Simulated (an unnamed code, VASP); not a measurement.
# CsSc: VASP beside the unnamed code

```
CELL_PARAMETERS angstrom
5.53647 0.00000 0.00000
0.00000 3.64304 0.00000
0.00000 0.00000 11.17873
ATOMIC_POSITIONS crystal
Cs 0.75000 0.00000 0.70084
Cs 0.25000 0.00000 0.29916
Sc 0.75000 0.50000 0.03786
Sc 0.25000 0.50000 0.96214
```

Alike in both runs: functional PBE; k mesh 4 × 6 × 2; occupations gaussian, width 0.1 eV; no spin polarisation.

The unnamed code relaxed the structure, and its values are those at the end. VASP's run is a single point on that final structure, the one shown.

|  | VASP | unnamed code |
| --- | --- | --- |
| version | VASP 6.6.1 | unnamed code |
| potentials or method | VASP PAW PBE potentials, release 64 (Cs_sv, Sc_sv) | scalar-relativistic, plane waves, PAW |
| plane-wave cutoff (eV) | 520 | 420 |
| valence electrons in the cell | 40 | 40 |

|  | VASP | unnamed code | unnamed code less VASP |
| --- | --- | --- | --- |
| gap on the k mesh at the Fermi level (eV) | none | none | - |
| pressure (GPa) | 0.0 | 0.0 | -0.01 |
| rms of the force components (eV/Å) | 0.014 | 0.016 | +0.0014 |

A gap of «none» marks a metal or a gap that the smearing closes. With one functional, cell and mesh, what is left measures potentials, basis and numerics.

Neither program's run includes spin-orbit coupling.

Run times:

- unnamed code: 34 s of wall time on 1 thread of an Arm Neoverse V1, started by `dft run input.yaml --threads 1 --pin off --max-ram 2560MiB --backend cpu --events-out ev --progress --plain --runs-dir out`.

Each time is that of a single run on a shared host, so it is rough. The unnamed code's time covers its whole relaxation, of 4 steps. The unnamed code was a development build.
